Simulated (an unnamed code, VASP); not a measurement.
# Two plane-wave programs on AgOsC4N4

```
Ag Os C N
1.0
     6.13592    0.00000    0.00000
     0.00000    6.13592    0.00000
     0.00000    0.00000    6.13592
Ag Os C N
1 1 4 4
Cartesian
  3.0680 3.0680 3.0680
  0.0000 0.0000 0.0000
  1.1171 1.1171 1.1171
  1.1171 5.0188 5.0188
  5.0188 1.1171 5.0188
  5.0188 5.0188 1.1171
  1.7976 1.7976 1.7976
  1.7976 4.3383 4.3383
  4.3383 1.7976 4.3383
  4.3383 4.3383 1.7976
```

Alike in both runs: functional PBE; k mesh 4 × 4 × 4; occupations gaussian, width 0.1 eV; collinear spin.

The unnamed code relaxed the structure, and its values are those at the end. VASP's run is a single point on that final structure, the one shown.

|  | VASP | unnamed code |
| --- | --- | --- |
| version | VASP 6.6.1 | unnamed code |
| potentials or method | VASP PAW PBE potentials, release 64 (Ag, Os, C, N) | scalar-relativistic, plane waves, PAW |
| plane-wave cutoff (eV) | 520 | 420 |
| valence electrons in the cell | 55 | 71 |

The unnamed code gave:

| Quantity | Value |
| --- | --- |
| gap on the k mesh at the Fermi level (eV) | none |
| pressure (GPa) | 0.2 |
| rms of the force components (eV/Å) | 0.005 |
| net moment per atom (μB) | 0.10 |
| size of the moment on the site where the two differ most (μB) | 0.23 |

**Question.** Which values does VASP return?

**Answer.** gap on the k mesh at the Fermi level (eV): none; pressure (GPa): 0.7; rms of the force components (eV/Å): 0.132; net moment per atom (μB): 0.10; size of the moment on the site where the two differ most (μB): 0.46.

Site moments also hang on the region over which each program counts them. A gap of «none» marks a metal or a gap that the smearing closes. One of these differences is far larger than is usual between the two programs; its cause wasn't traced. VASP's potentials hold 55 valence electrons a cell and the unnamed code's 71, so a difference there can come from the potentials and not from the codes.

Neither program's run includes spin-orbit coupling. Noted on VASP's run: the standard files for N, O and F lose accuracy on very short bonds.

Time and hardware:

- unnamed code: 107 s of wall time on 1 thread of an Intel Xeon Platinum 8375C (Ice Lake), started by `dft run input.yaml --threads 1 --pin off --max-ram 2560MiB --backend cpu --events-out ev --progress --plain --runs-dir out`.

Each run was timed once on a shared host, so it is rough. The unnamed code's time covers its whole relaxation, of 5 steps. The unnamed code was a development build. These times show the scale of the cost.
